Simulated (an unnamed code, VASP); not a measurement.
## One calculation of Mo, two programs

Contents of INCAR:

```
SYSTEM = Mo
PREC = Accurate ; ENCUT = 600
EDIFF = 1E-6 ; ISMEAR = -1
SIGMA = 0.05 ; LREAL = .False.
LASPH = .True. ; NELM = 60
ALGO = Normal ; ISIF = 3
LWAVE = .False. ; LCHARG = .False.
GGA = PE ; IBRION = 2
NSW = 60 ; EDIFFG = -0.005
```

Contents of KPOINTS:

```
Automatic mesh
0
Gamma
  14 14 14
  0 0 0
```

Contents of POSCAR:

```
Mo
1.0
    0.0000000000      2.7041431590      2.7041431590
    2.7041431590      0.0000000000      2.7041431590
    2.7041431590      2.7041431590      0.0000000000
Mo
2
Direct
   -0.1250000000     -0.1250000000     -0.1250000000
    0.1250000000      0.1250000000      0.1250000000
```

Input for the unnamed code:

```yaml
crystal:
  lattice:
    - [0.0, 2.704143159, 2.704143159]
    - [2.704143159, 0.0, 2.704143159]
    - [2.704143159, 2.704143159, 0.0]
  atoms:
    - { symbol: Mo, position: [-0.125, -0.125, -0.125] }
    - { symbol: Mo, position: [0.125, 0.125, 0.125] }
kpoints:
  mp_grid: { grid: [14, 14, 14] }
scf:
  occupations: { method: fermi_dirac, width: 0.05 }
hamiltonian:
  xc: pbe
  pseudopotentials: { kind: paw }
output:
  forces: true
  stress: true
relax:
  f_tol: 0.005
  max_steps: 40
  cell: {}
```

Alike in both runs: task relaxation of cell and atoms; functional PBE; k mesh 14 × 14 × 14; occupations fermi-dirac, width 0.05 eV; no spin polarisation.

|  | VASP | unnamed code |
| --- | --- | --- |
| version | VASP 6.6.1 | unnamed code |
| potentials or method | VASP PAW PBE potentials, release 64 (Mo_sv) | PAW with the unnamed code's default frozen-core files, scalar-relativistic |
| plane-wave cutoff (eV) | 600 | 420 |
| valence electrons in the cell | 28 | 28 |

```csv
,VASP,unnamed code,unnamed code less VASP
relaxed volume (Å³/atom),23.08,22.99,-0.083
relaxed length of the cell vector where the two differ most in proportion (Å),4.026,4.021,-0.0048
```

Noted on VASP's run: the volume moved by over 15 %.

Run times:

|  | unnamed code | VASP |
| --- | --- | --- |
| wall time | 17 s | not given |
| run on | 1 thread | 1 core |
| processor | Arm Neoverse V1 | Intel Xeon 6975P-C (Granite Rapids) |
| launch command | `dft run input.yaml --threads 1 --pin off --max-ram 2048MiB --backend cpu --events-out ev --progress --plain --runs-dir out` | `mpirun -np 1 vasp_std > vasp.out` |

Each run was timed once on a host shared with other jobs, which can slow it. The unnamed code's time covers its whole relaxation, of 5 steps. The unnamed code was a development build.
